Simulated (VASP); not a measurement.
Input of a VASP 6.6.1 run:

Contents of POSCAR:

```
C
1.0
    3.2387990700      0.0000000000      0.0000000000
   -1.6193995351      2.8048822724      0.0000000000
    0.0000000000      0.0000000000      3.6745259633
C
3
Direct
    0.2254000000      0.0000000000      0.3333333333
    0.0000000000      0.2254000000      0.6666666667
    0.7746000000      0.7746000000      0.0000000000
```

Contents of INCAR.step1:

```
PREC = Accurate
ENCUT = 660
ISMEAR = 0
SIGMA = 0.1
LREAL = F
LASPH = T
NELM = 120
NBANDS = 13
GGA = PE
ALGO = Normal
EDIFF = 1E-5
LWAVE = T
LCHARG = F
GGA_COMPAT = F
```

Contents of INCAR.step2:

```
PREC = Accurate
ENCUT = 660
EDIFF = 1E-6
ISMEAR = 0
SIGMA = 0.1
LREAL = F
LASPH = T
NELM = 120
ALGO = Normal
ISIF = 2
LWAVE = F
LCHARG = F
METAGGA = R2SCAN
LMIXTAU = T
NBANDS = 13
ISTART = 1
GGA_COMPAT = F
```

The input KPOINTS:

```
regular mesh
0
Gamma
  6 6 6
```

Potentials or basis: VASP PAW PBE potentials, release 64 (C).

Command:

```bash
$ cat potpaw_PBE.64/C/POTCAR > POTCAR
$ cp INCAR.step1 INCAR
$ mpirun -np 1 vasp_std > vasp.out
$ cp INCAR.step2 INCAR
$ mpirun -np 1 vasp_std > vasp.out
```

Question: Estimate the band gap on the k mesh.

Answer: Zero (bands 6 and 7 overlap by 0.51 eV).

Question: Estimate the largest force.

Answer: 3.826 eV/Å.

Question: Predict the pressure.

Answer: -45.7 GPa.

Forces on the atoms (eV/Å):
```
C   -3.826  0.000  0.000
C    1.913 -3.314  0.000
C    1.913  3.314  0.000
```

Caveat: the k points lie up to 0.37 Å⁻¹ apart, too coarse for converged energies and pressures of a metal; the PAW data sets were made with another functional, which shifts forces and pressure a little.

Time and hardware: the r2SCAN single point behind this (3 atoms in its input) took 77 s (wall time) on one MPI rank of Intel Xeon 8481C. The host was shared with other jobs, which can slow a run.
